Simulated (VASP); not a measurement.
Write the native input for VASP 6.6.1 that does the following.

- Task: relaxation of cell and atoms
- Functional: r2SCAN
- Potentials or basis: VASP PAW PBE potentials, release 64 (Pd)
- Cutoff: 550 eV
- k mesh: 12 × 12 × 12
- Occupations: fermi-dirac, width 0.1 eV
- Spin: no spin polarisation
- Target pressure: 20 GPa
- Dipole correction: no
- Further INCAR settings: ALGO = Normal; EDIFF = 1e-07; IBRION = 2; EDIFFG = -0.02; NSW = 80; ISIF = 3

Pd:

```
CELL_PARAMETERS angstrom
1.54500 1.54500 1.54500
-1.54500 1.54500 1.54500
-1.54500 -1.54500 1.54500
ATOMIC_POSITIONS crystal
Pd 0.00000 0.00000 0.00000
```

This isn't the form of Pd at room conditions, which is fcc.

The input as run:

POSCAR

```
Pd
1.0
    1.5450000000      1.5450000000      1.5450000000
   -1.5450000000      1.5450000000      1.5450000000
   -1.5450000000     -1.5450000000      1.5450000000
Pd
1
Direct
    0.0000000000      0.0000000000      0.0000000000
```

INCAR.step1

```
SYSTEM = Pd
PREC = Accurate ; ENCUT = 550
ISMEAR = -1 ; SIGMA = 0.1
LREAL = .False. ; LASPH = .True.
NELM = 120 ; GGA = PE
ALGO = Normal ; EDIFF = 1E-5
LWAVE = .True. ; LCHARG = .False.
GGA_COMPAT = .False. ; IBRION = 2
ISIF = 3 ; EDIFFG = -0.005
NELMIN = 4 ; NSW = 100
```

INCAR.step2

```
SYSTEM = Pd
PREC = Accurate ; ENCUT = 550
EDIFF = 1E-7 ; ISMEAR = -1
SIGMA = 0.1 ; LREAL = .False.
LASPH = .True. ; NELM = 120
ALGO = Normal ; ISIF = 3
LWAVE = .False. ; LCHARG = .False.
METAGGA = R2SCAN ; LMIXTAU = .True.
IBRION = 2 ; NSW = 80
EDIFFG = -0.02 ; PSTRESS = 200.0
ISTART = 1 ; GGA_COMPAT = .False.
NELMIN = 4
```

KPOINTS

```
Automatic mesh
0
Gamma
  12 12 12
  0 0 0
```

Potentials or basis: VASP PAW PBE potentials, release 64 (Pd).

Command:

```sh
$ cat potpaw_PBE.64/Pd/POTCAR > POTCAR
$ cp INCAR.step1 INCAR
$ mpirun -np 1 vasp_std > vasp.out
$ cp INCAR.step2 INCAR
$ mpirun -np 1 vasp_std > vasp.out
```

Results of the run:

```
Relaxed volume                                             : 13.85 Å³/atom
Relaxed cell                                               : a = 2.620 Å, b = 2.620 Å, c = 2.620 Å, α = 70.53°, β = 109.47°, γ = 70.53°
Space group after relaxing (to 0.1 Å)                      : Im-3m (No. 229)
Energy change on relaxing (the run minimises the enthalpy) : +65.5 meV/atom
Ionic steps                                                : 4
Pressure after relaxing                                    : 19.8 GPa
Band gap on the k mesh                                     : zero (bands 5 and 6 overlap by 2.01 eV)
```

Caveat: the cell is relaxed towards a set pressure, so the run minimises the enthalpy, not the energy; the PAW data sets were made with another functional, which shifts forces and pressure a little.

Wall time 2.9 min on 1 thread of Intel Xeon 8481C, with other jobs on the host, peak memory 0.15 GiB.
